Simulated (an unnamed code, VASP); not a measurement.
## One calculation of ZrS2, two programs

```xyz
3
Lattice="3.6482 0.0000 0.0000 -1.8241 3.1594 0.0000 0.0000 0.0000 31.8428" Properties=species:S:1:pos:R:3 pbc="T T T"
S     1.8241    1.0531   14.4626
S     0.0000    2.1063   17.3802
Zr    0.0000    0.0000   15.9214
```

Alike in both runs: task single point; functional PBE; dispersion D3(BJ); k mesh 12 × 12 × 1; occupations gaussian, width 0.02 eV; non-collinear spin, spin-orbit coupling.

|  | VASP | unnamed code |
| --- | --- | --- |
| version | VASP 6.6.1 | unnamed code |
| potentials or method | VASP PAW PBE potentials, release 64 (S, Zr_sv) | plane waves, PAW |
| plane-wave cutoff (eV) | 400 | 420 |
| valence electrons in the cell | 24 | 24 |

VASP gave:

- rms of the force components (eV/Å): 0.005

Q: Estimate the unnamed code's values.

A: rms of the force components (eV/Å): 0.000.

Time and hardware:

|  | VASP | unnamed code |
| --- | --- | --- |
| wall time | not given | 164 s |
| run on | 1 core | 1 thread |
| processor | AMD EPYC 9R45 (Zen 5) | Arm Neoverse V1 |
| launch command | `mpirun -np 1 vasp_ncl > vasp.out` | `dft run input.yaml --threads 1 --pin off --max-ram 2560MiB --backend cpu --events-out ev --progress --plain --runs-dir out` |

Each time is that of a single run on a host shared with other jobs, which can slow it. A time includes anything else that the run computed. The unnamed code was a development build. These times show the scale of the cost.
